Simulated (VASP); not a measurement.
Wanted: the native input for a VASP 6.6.1 run.

- Task: relaxation of shape and atoms at fixed volume
- Functional: PBE
- Potentials or basis: VASP PAW PBE potentials, release 64 (Ba_sv, Ti_sv, O)
- Cutoff: 600 eV
- k mesh: 6 × 6 × 6
- Occupations: gaussian, width 0.05 eV
- Spin: no spin polarisation
- Dipole correction: no
- Further INCAR settings: ALGO = Normal; EDIFF = 1e-07; IBRION = 2; EDIFFG = -0.01; NSW = 60; ISIF = 4

The structure of BaTiO3 lies in POSCAR:

```
BaTiO3
1.0
    4.0116079061      0.0000000000      0.0000000000
    0.0000000000      4.0116079061      0.0000000000
    0.0000000000      0.0000000000      4.2300467520
Ba Ti O
1 1 3
Direct
    0.0000000000      0.0000000000     -0.0107368002
    0.5000000000      0.5000000000      0.4720555292
    0.5000000000      0.5000000000      0.0408967271
    0.5000000000      0.0000000000      0.5203922720
    0.0000000000      0.5000000000      0.5203922720
```

The input as run:

INCAR

```
PREC     = Accurate       # precision mode
ENCUT    = 600            # plane-wave cutoff, eV
EDIFF    = 1E-7           # SCF threshold, eV
ISMEAR   = 0              # smearing method
SIGMA    = 0.05           # smearing width, eV
LREAL    = F              # projectors in reciprocal space
LASPH    = T              # aspherical terms in the spheres
NELM     = 80             # most SCF steps
ALGO     = Normal         # electronic algorithm
ISIF     = 4              # what is computed and relaxed
LWAVE    = F              # write WAVECAR
LCHARG   = F              # write CHGCAR
GGA      = PE             # functional
IBRION   = 2              # ionic algorithm
NSW      = 60             # ionic steps
EDIFFG   = -0.01          # ionic threshold
```

KPOINTS

```
Automatic mesh
0
Gamma
  6 6 6
```

Potentials or basis: VASP PAW PBE potentials, release 64 (Ba_sv, Ti_sv, O).

Launch:

```console
$ cat potpaw_PBE.64/Ba_sv/POTCAR potpaw_PBE.64/Ti_sv/POTCAR potpaw_PBE.64/O/POTCAR > POTCAR
$ mpirun -np 1 vasp_std > vasp.out
```

It gave:

The energy gained by relaxing is 0.4 meV/atom. The ionic steps are 9 and the pressure after relaxing is -0.8 GPa. The band gap on the k mesh is 1.76 eV (least direct gap 2.36 eV).

Caveat: spin-orbit coupling is left out, which moves the levels of the heavy elements.

It took 6.4 min on 1 thread of Intel(R) Xeon(R) Platinum 8259CL CPU @ 2.50GHz (Skylake/Cascade Lake), with other jobs on the host, peak memory 0.25 GiB.
